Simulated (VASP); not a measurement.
# CuCl (F-43m) in VASP: vibrations by perturbation theory with PBE

Aim: the vibrations by perturbation theory of CuCl with PBE.

Program: VASP 6.6.1. These are calculated values, not measurements. Logs are shortened: lines on timing, memory, paths and dates and some standing lists are left out, and cuts for length are marked.

**1. The cell of the first run**

Symmetry: F-43m, No. 216, cubic system. The conventional cell has a = 5.424 Å, b = 5.424 Å, c = 5.424 Å, α = 90.00°, β = 90.00°, γ = 90.00°. Cu (site symmetry -43m) has 4 Cl at 2.35 Å within 3.1 Å. Cl (site symmetry -43m) has 4 Cu at 2.35 Å within 3.1 Å.

**2. Vibrations by perturbation theory, PBE**

Contents of INCAR:

```
  PREC = Accurate
  ENCUT = 600
  EDIFF = 1E-8
  ISMEAR = 0
  SIGMA = 0.01
  LREAL = F
  LASPH = T
  NELM = 120
  ALGO = Normal
  ISIF = 2
  LWAVE = F
  LCHARG = T
  GGA = PE
  NBANDS = 16
  IBRION = 8
  NSW = 1
  LEPSILON = T
  GGA_COMPAT = F
```

Contents of KPOINTS:

```
Automatic mesh
0
Gamma
  12 12 12
```

Contents of POSCAR:

```
CuCl
1.0
    0.0000000000      2.7119517951      2.7119517951
    2.7119517951      0.0000000000      2.7119517951
    2.7119517951      2.7119517951      0.0000000000
Cu Cl
1 1
Direct
    0.0000000000      0.0000000000      0.0000000000
    0.2500000000      0.2500000000      0.2500000000
```

Potentials or basis: VASP PAW PBE potentials, release 64 (Cu, Cl).

Launch:

```console
cat potpaw_PBE.64/Cu/POTCAR potpaw_PBE.64/Cl/POTCAR > POTCAR
mpirun -np 1 vasp_std > vasp.out
```

OUTCAR:

```text
PREC = Accurate
   ENCUT = 600
   EDIFF = 1E-8
   ISMEAR = 0
   LREAL = F
   LASPH = T
   NELM = 120
   ISIF = 2
   GGA = PE
   IBRION = 8
   NSW = 1
   LEPSILON = T

 ion  position               nearest neighbor table
   1  0.000  0.000  0.000-   2 2.35   2 2.35   2 2.35   2 2.35
   2  0.250  0.250  0.250-   1 2.35   1 2.35   1 2.35   1 2.35

  LATTYP: Found a face centered cubic cell.
 ALAT       =     5.4239035902

  Lattice vectors:

 A1 = (   0.0000000000,   2.7119517951,   2.7119517951)
 A2 = (   2.7119517951,   0.0000000000,   2.7119517951)
 A3 = (   2.7119517951,   2.7119517951,   0.0000000000)

Analysis of symmetry for initial positions (statically):
=====================================================================
 Subroutine PRICEL returns:
 Original cell was already a primitive cell.

 Routine SETGRP: Setting up the symmetry group for a
 face centered cubic supercell.

 Subroutine GETGRP returns: Found 24 space group operations
 (whereof 24 operations were pure point group operations)
 out of a pool of 48 trial point group operations.

The static configuration has the point symmetry T_d .

Analysis of symmetry for dynamics (positions and initial velocities):
=====================================================================
 Subroutine PRICEL returns:
 Original cell was already a primitive cell.

 Routine SETGRP: Setting up the symmetry group for a
 face centered cubic supercell.

 Subroutine GETGRP returns: Found 24 space group operations
 (whereof 24 operations were pure point group operations)
 out of a pool of 48 trial point group operations.

The dynamic configuration has the point symmetry T_d .

 Subroutine INISYM returns: Found 24 space group operations
 (whereof 24 operations are pure point group operations),
 and found     1 'primitive' translations

----------------------------------------------------------------------------------------

                                     Primitive cell

  volume of cell :      39.8911

  direct lattice vectors                    reciprocal lattice vectors
     0.000000000  2.711951795  2.711951795    -0.184369059  0.184369059  0.184369059
     2.711951795  0.000000000  2.711951795     0.184369059 -0.184369059  0.184369059
     2.711951795  2.711951795  0.000000000     0.184369059  0.184369059 -0.184369059

  length of vectors
     3.835279009  3.835279009  3.835279009     0.319336577  0.319336577  0.319336577

  position of ions in fractional coordinates (direct lattice)
     0.000000000  0.000000000  0.000000000
     0.250000000  0.250000000  0.250000000

  ion indices of the primitive-cell ions
   primitive index   ion index
                 1           1
                 2           2

----------------------------------------------------------------------------------------

 KPOINTS: Automatic mesh

Automatic generation of k-mesh.
 Grid dimensions read from file:
 generate k-points for:   12   12   12

 Generating k-lattice:

  Cartesian coordinates                     Fractional coordinates (reciprocal lattice)
    -0.015364088  0.015364088  0.015364088     0.083333333  0.000000000  0.000000000
[... 604 lines left out ...]
  ---------------------------------------------------
  ---------------------------------------------------
  free energy    TOTEN  =        -0.50434507 eV

  energy without entropy =       -0.50434507

------------------------ aborting loop because EDIFF is reached ----------------------------------------

--------------------------------------- Ionic step        2  -------------------------------------------

------------------------ aborting loop because EDIFF is reached ----------------------------------------

--------------------------------------- Ionic step        3  -------------------------------------------

------------------------ aborting loop because EDIFF is reached ----------------------------------------

 PIEZOELECTRIC TENSOR FIELD DIRECTION 3  (e Angst)
 -----------------------------------------------------------------------------
    -0.00244 -0.92533  0.00000           ( -0.00001  0.04601  0.00000)
    -0.92533 -0.00244  0.00000           (  0.04601 -0.00001  0.00000)
     0.00000  0.00000  0.00086           (  0.00000  0.00000 -0.00001)

 PIEZOELECTRIC TENSOR FIELD DIRECTION 3  (C/m^2)
 -----------------------------------------------------------------------------
    -0.00098 -0.37165  0.00000
    -0.37165 -0.00098  0.00000
     0.00000  0.00000  0.00035

--------------------------------------- Ionic step        4  -------------------------------------------

------------------------ aborting loop because EDIFF is reached ----------------------------------------

[... ionic steps 5 to 6 ...]

--------------------------------------- Ionic step        7  -------------------------------------------

 Free energy of the ion-electron system (eV)
  ---------------------------------------------------
  ---------------------------------------------------
  free energy    TOTEN  =        -0.18997935 eV

  energy without entropy =       -0.18997935

------------------------ aborting loop because EDIFF is reached ----------------------------------------

 INTERNAL STRAIN TENSOR  FOR ION    2  DIRECTION 1   (eV/Angst):
 -----------------------------------------------------------------------------
    -0.00703  0.00000  0.00000
     0.00000  0.00797 -2.73416
     0.00000 -2.73416  0.00797

 MACROSCOPIC STATIC DIELECTRIC TENSOR (including local field effects in DFT)
 ------------------------------------------------------
           5.341273    -0.000000     0.000000
           0.000000     5.341273    -0.000000
           0.000000     0.000000     5.341273
 ------------------------------------------------------

 PIEZOELECTRIC TENSOR (including local field effects)  for field in x, y, z        (e  Angst)
          XX          YY          ZZ          XY          YZ          ZX
  --------------------------------------------------------------------------------
  x     0.00000     0.00000     0.00000     0.00000    -0.94280     0.00000
  y     0.00000    -0.00000    -0.00000     0.00000     0.00000    -0.94280
  z     0.00000     0.00000    -0.00000    -0.94280     0.00000     0.00000

 PIEZOELECTRIC TENSOR (including local field effects)  for field in x, y, z        (C/m^2)
          XX          YY          ZZ          XY          YZ          ZX
  --------------------------------------------------------------------------------
  x     0.00000     0.00000     0.00000     0.00000    -0.37867     0.00000
  y     0.00000    -0.00000    -0.00000     0.00000     0.00000    -0.37867
  z     0.00000     0.00000    -0.00000    -0.37867     0.00000     0.00000

 BORN EFFECTIVE CHARGES (including local field effects) (in |e|, cummulative output)
 ---------------------------------------------------------------------------------
 ion    1
    1     1.15521    -0.00000    -0.00000
    2    -0.00000     1.15521     0.00000
    3     0.00000     0.00000     1.15521
 ion    2
    1    -1.15521     0.00000     0.00000
    2     0.00000    -1.15521    -0.00000
    3     0.00000    -0.00000    -1.15521

 INTERNAL STRAIN TENSOR FOR ION    2 for displacements in x,y,z  (eV/Angst):
          X           Y           Z          XY          YZ          ZX
  --------------------------------------------------------------------------------
  x     0.00000     0.00000     0.00000     0.00000    -2.73416     0.00000
  y     0.00000     0.00000     0.00000     0.00000     0.00000    -2.73416
  z     0.00000     0.00000     0.00000    -2.73416     0.00000     0.00000

 SECOND DERIVATIVES (NOT SYMMETRIZED)
 ------------------------------------
               1X          1Y          1Z          2X          2Y          2Z
  1X    -1.524111    0.000000    0.000000    1.524111    0.000000    0.000000
  1Y     0.000000   -1.524111    0.000000    0.000000    1.524111    0.000000
  1Z     0.000000    0.000000   -1.524111    0.000000    0.000000    1.524111
  2X     1.492479    0.000000    0.000000   -1.492479    0.000000    0.000000
  2Y     0.000000    1.492479    0.000000    0.000000   -1.492479    0.000000
  2Z     0.000000    0.000000    1.492479    0.000000    0.000000   -1.492479

 Eigenvectors and eigenvalues of the dynamical matrix
 ----------------------------------------------------

   1 f  =    4.018806 THz    25.250905 2PiTHz  134.052948 cm-1    16.620440 meV
             X         Y         Z           dx          dy          dz
      0.000000  0.000000  0.000000    -0.000000   -0.602459    0.000000
      1.355976  1.355976  1.355976     0.000000    0.798150    0.000000
[... 21 lines left out ...]
   6 f/i=    0.020264 THz     0.127324 2PiTHz    0.675943 cm-1     0.083806 meV
             X         Y         Z           dx          dy          dz
      0.000000  0.000000  0.000000     0.786981    0.133057    0.000000
      1.355976  1.355976  1.355976     0.594029    0.100434    0.000000

--------------------------------------------------------------------------------------------------------

 MACROSCOPIC STATIC DIELECTRIC TENSOR IONIC CONTRIBUTION
 ------------------------------------------------------
           4.013275    -0.000000     0.000000
          -0.000000     4.013275    -0.000000
           0.000000    -0.000000     4.013275
 ------------------------------------------------------

 ELASTIC MODULI CONTR FROM IONIC RELAXATION (kBar)
 Direction    XX          YY          ZZ          XY          YZ          ZX
 --------------------------------------------------------------------------------
 XX          -0.0000      0.0000      0.0000      0.0000     -0.0000      0.0000
 YY           0.0000     -0.0000     -0.0000      0.0000      0.0000      0.0000
 ZZ           0.0000     -0.0000     -0.0000     -0.0000      0.0000      0.0000
 XY           0.0000      0.0000     -0.0000   -205.7768     -0.0000      0.0000
 YZ          -0.0000      0.0000      0.0000     -0.0000   -205.7768      0.0000
 ZX           0.0000      0.0000      0.0000      0.0000      0.0000   -205.7768
 --------------------------------------------------------------------------------

 PIEZOELECTRIC TENSOR IONIC CONTR  for field in x, y, z        (C/m^2)
          XX          YY          ZZ          XY          YZ          ZX
  --------------------------------------------------------------------------------
  x     0.00000    -0.00000    -0.00000     0.00000     0.85511    -0.00000
  y    -0.00000    -0.00000    -0.00000    -0.00000    -0.00000     0.85511
  z    -0.00000    -0.00000     0.00000     0.85511     0.00000    -0.00000
```

It took 21 min on 1 thread of Intel Xeon Platinum 8259CL at 2.50GHz (Skylake/Cascade Lake), shared host; peak memory 0.6 GiB.

Results:

```
Electronic dielectric tensor (diagonal)                 : 5.34
Born charges (mean of the diagonal)                     : Cu +1.16; Cl -1.16 e
Highest phonon frequency at Γ, LO-TO splitting left out : 134 cm⁻¹
```

Phonon frequencies in cm⁻¹ (negative: imaginary):
| q point | frequencies |
| --- | --- |
| (0.000, 0.000, 0.000) | -1 -1 -1 134 134 134 |

Electronic dielectric tensor:
```
5.34 0.00 0.00
0.00 5.34 0.00
0.00 0.00 5.34
```

Born effective charge tensors (e):
atom 1, Cu
```
1.16 0.00 0.00
0.00 1.16 0.00
0.00 0.00 1.16
```
atom 2, Cl
```
-1.16  0.00  0.00
 0.00 -1.16  0.00
 0.00  0.00 -1.16
```
